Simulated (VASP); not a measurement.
# Ru in VASP: further runs

Runs on Ru. Level: PBE. Tasks: single point.

Everything below comes from runs of VASP 6.6.1. Logs are shortened: lines on timing, memory, paths and dates and some standing lists are left out, and cuts for length are marked.

### 1 The cell of the first run

It takes space group Fd-3m (No. 227, cubic). The conventional cell has a = 5.454 Å, b = 5.454 Å, c = 5.454 Å, α = 90.00°, β = 90.00°, γ = 90.00°. Ru (site symmetry -43m) has 4 Ru at 2.36 Å within 3.1 Å.

### 2 Single point, PBE

INCAR

```
SYSTEM = Ru
ALGO = Normal
EDIFF = 1E-6
ENCUT = 520
GGA = PE
ISIF = 2
ISMEAR = 1
LASPH = .TRUE.
LCHARG = .FALSE.
LREAL = .FALSE.
LWAVE = .FALSE.
NBANDS = 21
NELM = 60
PREC = Accurate
SIGMA = 0.15
```

KPOINTS

```
k-points
0
G
  10 10 10
  0 0 0
```

POSCAR

```
Ru
1.0
    0.0000000000      2.7269856412      2.7269856412
    2.7269856412      0.0000000000      2.7269856412
    2.7269856412      2.7269856412      0.0000000000
Ru
2
Direct
    0.0000000000      0.0000000000      0.0000000000
    0.2500000000      0.2500000000      0.2500000000
```

Potentials or basis: VASP PAW PBE potentials, release 64 (Ru_pv).

Run with:

```sh
> cat potpaw_PBE.64/Ru_pv/POTCAR > POTCAR
> mpirun -np 1 vasp_std > vasp.out
```

OUTCAR:

```text
SYSTEM = Ru
   EDIFF = 1E-6
   ENCUT = 520
   GGA = PE
   ISIF = 2
   ISMEAR = 1
   LASPH = .TRUE.
   LREAL = .FALSE.
   NELM = 60
   PREC = Accurate

 ion  position               nearest neighbor table
   1  0.000  0.000  0.000-   2 2.36   2 2.36   2 2.36   2 2.36
   2  0.250  0.250  0.250-   1 2.36   1 2.36   1 2.36   1 2.36

  LATTYP: Found a face centered cubic cell.
 ALAT       =     5.4539712824

  Lattice vectors:

 A1 = (   0.0000000000,   2.7269856412,   2.7269856412)
 A2 = (   2.7269856412,   0.0000000000,   2.7269856412)
 A3 = (   2.7269856412,   2.7269856412,   0.0000000000)

Analysis of symmetry for initial positions (statically):
=====================================================================
 Subroutine PRICEL returns:
 Original cell was already a primitive cell.

 Routine SETGRP: Setting up the symmetry group for a
 face centered cubic supercell.

 Subroutine GETGRP returns: Found 48 space group operations
 (whereof 24 operations were pure point group operations)
 out of a pool of 48 trial point group operations.

The static configuration has the point symmetry T_d .
 The point group associated with its full space group is O_h .

Analysis of symmetry for dynamics (positions and initial velocities):
=====================================================================
 Subroutine PRICEL returns:
 Original cell was already a primitive cell.

 Routine SETGRP: Setting up the symmetry group for a
 face centered cubic supercell.

 Subroutine GETGRP returns: Found 48 space group operations
 (whereof 24 operations were pure point group operations)
 out of a pool of 48 trial point group operations.

The dynamic configuration has the point symmetry T_d .
 The point group associated with its full space group is O_h .

 Subroutine INISYM returns: Found 48 space group operations
 (whereof 24 operations are pure point group operations),
 and found     1 'primitive' translations

----------------------------------------------------------------------------------------

                                     Primitive cell

  volume of cell :      40.5582

  direct lattice vectors                    reciprocal lattice vectors
     0.000000000  2.726985641  2.726985641    -0.183352634  0.183352634  0.183352634
[... 74 lines left out ...]
   NGX,Y,Z   is equivalent  to a cutoff of  12.93, 12.93, 12.93 a.u.
   NGXF,Y,Z  is equivalent  to a cutoff of  25.86, 25.86, 25.86 a.u.
 SYSTEM =  Ru
   PREC   = accura    normal or accurate (medium, high low for compatibility)
   ISTART =      0    job   : 0-new  1-cont  2-samecut
   ICHARG =      2    charge: 1-file 2-atom 10-const
   ISPIN  =      1    spin polarized calculation?
   LNONCOLLINEAR =      F non collinear calculations
   LSORBIT =      F    spin-orbit coupling
   LASPH  =      T    aspherical Exc in radial PAW
   ENCUT  =  520.0 eV  38.22 Ry    6.18 a.u.   7.17  7.17  7.17*2*pi/ulx,y,z
   NELM   =     60;   NELMIN=  2; NELMDL= -5     # of ELM steps
   EDIFF  = 0.1E-05   stopping-criterion for ELM
   LREAL  =      F    real-space projection
   EDIFFG = 0.1E-04   stopping-criterion for IOM
   NSW    =      0    number of steps for IOM
   IBRION =     -1    ionic relax: 0-MD 1-quasi-New 2-CG
   NFREE  =      0    steps in history (QN), initial steepest desc. (CG)
   ISIF   =      2    stress and relaxation
   ISYM   =      2    0-nonsym 1-usesym 2-fastsym
   POTIM  = 0.5000    time-step for ionic-motion
   TEBEG  =    0.0;   TEEND  =   0.0 temperature during run
   PSTRESS=    0.0 pullay stress
   NELECT =      28.0000    total number of electrons
   NUPDOWN=      -1.0000    fix difference up-down
   EMIN   =  10.00;   EMAX   =-10.00  energy-range for DOS
   EFERMI =   0.00;   METHOD = LEGACY
   ISMEAR =     1;   SIGMA  =   0.15  broadening in eV -4-tet -1-fermi 0-gaus
   EFERMI_NEDOS =   21; number of points for ismear=-14 and -15
   IALGO  =     38    algorithm
   IMIX   =      4    mixing-type and parameters
     AMIX     =   0.40;   BMIX     =  1.00
     AMIX_MAG =   1.60;   BMIX_MAG =  1.00
  volume/ion in A,a.u.               =      20.28       136.85
  Fermi-wavevector in a.u.,A,eV,Ry     =   1.446887  2.734220 28.483557  2.093482
  Thomas-Fermi vector in A             =   2.564905
   LORBIT       =      0    0 simple, 1 ext, 2 COOP (PROOUT), +10 PAW based schemes
   GGA     = PE    functional components
   LHFCALC =     F    Hartree Fock is set to
   AEXX    =    0.0000 exact exchange contribution
   IVDW    =     0    specifies the selected vdW correction
   LEPSILON=     F    determine dielectric tensor
   LRPA    =     F    only Hartree local field effects (RPA)
 non-spin polarized calculation
 Methfessel and Paxton  Order N= 1 SIGMA  =   0.15
  energy-cutoff  :      520.00
  volume of cell :       40.56
 maximum number of plane-waves:      1106
 NGX is ok and might be reduce to    30
   NGX = 15   NGY = 15   NGZ = 15

 number of electron      28.0000004 magnetization

 Free energy of the ion-electron system (eV)
  ---------------------------------------------------
  ext. energy  EPLUGINS =         0.00000000
  ---------------------------------------------------
  free energy    TOTEN  =       -16.09403483 eV

  energy without entropy =      -16.09622347  energy(sigma->0) =      -16.09476438

 E-fermi :   7.0259     XC(G=0): -11.3364

 val. band max:        6.9662111611   @ k =   0.2000   0.2000   0.0000
 cond. band min:       7.0384813529   @ k =   0.4000   0.3000   0.0000
 fundamental gap:      0.0722701918
 Fermi energy:         7.0259443412

 k-point     1 :       0.0000    0.0000    0.0000
  band No.  band energies     occupation
      1     -36.1093      2.00000
      2     -36.1093      2.00000
      3     -36.1093      2.00000
      4     -35.2347      2.00000
      5     -35.2347      2.00000
      6     -35.2347      2.00000
[... 565 lines left out ...]
     20      13.9218      0.00000
     21      17.9556      0.00000

 [... further k-points ...]
[... 5 lines left out ...]
  --------------------------------------------------------------------------------------
  -------------------------------------------------------------------------------------
  Total        0.0592803      0.0592803      0.0592803      0.0000000      0.0000000     -0.0000000
  in kB        2.3417621      2.3417621      2.3417621      0.0000000      0.0000000     -0.0000000
  external PRESSURE =       2.3417621 kB  Pullay stress =       0.0000000 kB

 VOLUME and BASIS-vectors are now :
 -----------------------------------------------------------------------------
  energy-cutoff  :      520.00
  volume of cell :       40.56
      direct lattice vectors                 reciprocal lattice vectors
     0.000000000  2.726985641  2.726985641    -0.183352634  0.183352634  0.183352634
     2.726985641  0.000000000  2.726985641     0.183352634 -0.183352634  0.183352634
     2.726985641  2.726985641  0.000000000     0.183352634  0.183352634 -0.183352634

 POSITION                                       TOTAL-FORCE (eV/Angst)
 -----------------------------------------------------------------------------------
      0.00000      0.00000      0.00000        -0.000000     -0.000000      0.000000
      1.36349      1.36349      1.36349         0.000000      0.000000     -0.000000
 -----------------------------------------------------------------------------------
    total drift:                                0.000000     -0.000000      0.000000

  FREE ENERGIE OF THE ION-ELECTRON SYSTEM (eV)
  ---------------------------------------------------
  free  energy   TOTEN  =       -16.0940348285 eV

  energy  without entropy=      -16.0962234722  energy(sigma->0) =      -16.09476438
```

OSZICAR:

```text
N       E                     dE             d eps       ncg     rms          rms(c)
DAV:   1     0.286352057574E+03    0.28635E+03   -0.16984E+04  1974   0.136E+03
DAV:   2    -0.110686158389E+02   -0.29742E+03   -0.28753E+03  2099   0.416E+02
DAV:   3    -0.165741582458E+02   -0.55055E+01   -0.54616E+01  2234   0.646E+01
DAV:   4    -0.166324308033E+02   -0.58273E-01   -0.58246E-01  2673   0.605E+00
DAV:   5    -0.166333582808E+02   -0.92748E-03   -0.92730E-03  2343   0.565E-01    0.116E+01
DAV:   6    -0.161296642370E+02    0.50369E+00   -0.15013E+00  2074   0.110E+01    0.389E+00
DAV:   7    -0.161012315456E+02    0.28433E-01   -0.51815E-02  2414   0.197E+00    0.160E+00
DAV:   8    -0.160939577311E+02    0.72738E-02   -0.12472E-02  2064   0.932E-01    0.108E-01
DAV:   9    -0.160939916762E+02   -0.33945E-04   -0.27397E-04  2419   0.159E-01    0.482E-02
DAV:  10    -0.160940351806E+02   -0.43504E-04   -0.31884E-05  2214   0.456E-02    0.330E-03
DAV:  11    -0.160940348285E+02    0.35210E-06   -0.84633E-07  1823   0.689E-03
   1 F= -.16094035E+02 E0= -.16094764E+02  d E =0.218864E-02
```

stdout:

```text
POSCAR found type information on POSCAR Ru
 POSCAR found :  1 types and       2 ions
 scaLAPACK will be used
 LDA part: xc-table for (Slater+PW92), standard interpolation
 POSCAR, INCAR and KPOINTS ok, starting setup
 FFT: planning ... GRIDC
 FFT: planning ... GRID_SOFT
 FFT: planning ... GRID
 WAVECAR not read
 entering main loop
```

Run time: 17 s. Hardware: 1 thread of AMD EPYC 9R45 (Zen 5), shared host; peak memory 0.15 GiB.

Results:

```
Free energy            : -16.0940 eV
Pressure               : 0.2 GPa
Band gap on the k mesh : zero (band 14 reaches 7.50 eV, above the bottom of band 15 at 6.53 eV)
```

### 3 Single point, PBE

INCAR

```
PREC     = Accurate       # precision mode
ENCUT    = 520            # plane-wave cutoff, eV
EDIFF    = 1E-6           # SCF threshold, eV
ISMEAR   = -5             # smearing method
SIGMA    = 0.1            # smearing width, eV
LREAL    = False          # projectors in reciprocal space
LASPH    = True           # aspherical terms in the spheres
NELM     = 60             # most SCF steps
ALGO     = Normal         # electronic algorithm
ISIF     = 2              # what is computed and relaxed
LWAVE    = False          # write WAVECAR
LCHARG   = True           # write CHGCAR
GGA      = PE             # functional
LELF     = True           # ELF
LVHAR    = True         
NBANDS   = 21             # bands
```

KPOINTS

```
Automatic mesh
0
Gamma
  10 10 10
```

POSCAR is that of step 2.

Potentials or basis: VASP PAW PBE potentials, release 64 (Ru_pv).

Run with:

```sh
> cat potpaw_PBE.64/Ru_pv/POTCAR > POTCAR
> mpirun -np 1 vasp_std > vasp.out
```

Wall time 20 s (1 thread of AMD EPYC 9R45 (Zen 5), shared host); peak memory 0.15 GiB.

It converged, with:

| Quantity | Value |
| --- | --- |
| Free energy | -16.0934 eV |
| Pressure | 0.3 GPa |
| Band gap on the k mesh | zero (band 14 reaches 7.50 eV, above the bottom of band 15 at 6.53 eV) |

Levels at points of the mesh, in eV from the Fermi level:
```
           k point  band 10  band 11  band 12  band 13  band 14  band 15  band 16  band 17  band 18  band 19
(0.00, 0.00, 0.00)    -3.15    -3.15    -3.15    -0.42    -0.42    -0.42     1.88     1.88    10.96    10.96
(0.50, 0.00, 0.00)    -3.39    -3.39    -3.14    -0.33     0.26     0.26     1.44     1.44     3.09    10.45
(0.50, 0.50, 0.00)    -3.36    -1.34    -1.34    -1.21    -1.21     1.72     1.72     3.40     3.40     5.25
```

Caveat: tetrahedron occupations give inexact forces and stress in metals.

(Part 1 of 2 ends here.)
